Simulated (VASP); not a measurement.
Write the native input for VASP 6.6.1 that does the following.

| Property | Result |
| --- | --- |
| Task | single point |
| Functional | PBEsol |
| Potentials or basis | VASP PAW PBE potentials, release 64 (Cd, Te, Se) |
| Cutoff | 400 eV |
| k mesh | 1 × 1 × 1, shifted |
| Occupations | fermi-dirac, width 0.1362 eV |
| Spin | no spin polarisation |
| Dipole correction | no |
| Further INCAR settings | ALGO = Normal; EDIFF = 1e-06; NBANDS = 86; ISYM = 0 |

The structure of Cd4Te3Se lies in POSCAR:

```
Cd4Te3Se
1.0
    8.6414990000      0.0324630000      0.1037470000
    0.0324630000      8.2484300000      0.2550010000
    0.1037470000      0.2550010000      8.4862870000
Cd Te Se
8 6 2
Direct
    0.6317427248      0.7142280665      0.9598531980
    0.5899712649      0.6720946279      0.4352385736
    0.2621977327      0.2846364938      0.3667518175
    0.9271197449      0.1980684414      0.0742359358
    0.8416549023      0.5333650095      0.7476300552
    0.2757002557      0.0877335988      0.9255826217
    0.4699303445      0.1342557381      0.6205293068
    0.1822759691      0.7377550815      0.9383948636
    0.7348626751      0.2213844906      0.7873878100
    0.0720031343      0.9027151248      0.2302345692
    0.0016756182      0.5049358216      0.3391077889
    0.3101007769      0.4089509686      0.7944390838
    0.7194772882      0.9291557369      0.1851190924
    0.4466651818      0.5659435505      0.1978664705
    0.3028896591      0.9203835593      0.4679547579
    0.6918639577      0.8793332468      0.7015866106
```

The input as run:

INCAR

```
PREC = Accurate
ENCUT = 400
EDIFF = 1E-6
ISMEAR = -1
SIGMA = 0.1362
LREAL = F
LASPH = T
NELM = 120
ALGO = Normal
ISIF = 2
LWAVE = F
LCHARG = F
GGA = PS
NBANDS = 86
ISYM = 0
GGA_COMPAT = F
```

KPOINTS

```
Automatic mesh
0
Gamma
  1 1 1
  0.25 0.25 0.25
```

Potentials or basis: VASP PAW PBE potentials, release 64 (Cd, Te, Se).

Run with:

```sh
$ cat potpaw_PBE.64/Cd/POTCAR potpaw_PBE.64/Te/POTCAR potpaw_PBE.64/Se/POTCAR > POTCAR
$ mpirun -np 1 vasp_std > vasp.out
```

It gave:

```
Pressure      : -3.2 GPa
Largest force : 1.944 eV/Å
```

Caveat: the k points lie up to 0.76 Å⁻¹ apart; the atoms stand as in a frame of molecular dynamics; the PAW data sets were made with another functional, which shifts forces and pressure a little.

It took 90 s on 1 thread of Intel(R) Xeon(R) Processor (Emerald Rapids), on a shared host, peak memory 0.4 GiB.
